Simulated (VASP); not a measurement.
A run of VASP 6.6.1 is set up as follows.

File INCAR:

```
  PREC = Accurate
  ENCUT = 520
  EDIFF = 1E-6
  ISMEAR = 0
  SIGMA = 0.1
  LREAL = F
  LASPH = T
  NELM = 100
  ALGO = Normal
  ISIF = 2
  LWAVE = F
  LCHARG = F
  GGA = PE
  NBANDS = 40
```

Contents of KPOINTS:

```
regular mesh
0
Gamma
  12 12 12
```

Contents of POSCAR:

```
Mo3P4
1.0
    3.4538752433      1.9940958015      2.8227763635
   -3.4538752433      1.9940958015      2.8227763635
    0.0000000000     -3.9881916029      2.8227763635
Mo P
3 4
Direct
    0.0000000000      0.0000000000      0.5000000000
    0.5000000000      0.0000000000      0.0000000000
    0.0000000000      0.5000000000      0.0000000000
    0.0000000000      0.0000000000      0.0000000000
    0.5000000000      0.5000000000      0.0000000000
    0.0000000000      0.5000000000      0.5000000000
    0.5000000000      0.0000000000      0.5000000000
```

Potentials or basis: VASP PAW PBE potentials, release 64 (Mo_sv, P).

Command:

```bash
$ cat potpaw_PBE.64/Mo_sv/POTCAR potpaw_PBE.64/P/POTCAR > POTCAR
$ mpirun -np 1 vasp_std > vasp.out
```

Q: What does it give for the band gap on the k mesh?

A: Zero (bands 31 and 32 overlap by 1.52 eV).

Q: Predict the pressure.

A: 0.0 GPa.

Timing: the PBE single point behind this (7 atoms in its input) took 4.3 min of wall time on one MPI rank of Intel Xeon 6975P-C (Granite Rapids). The host was shared with other jobs.
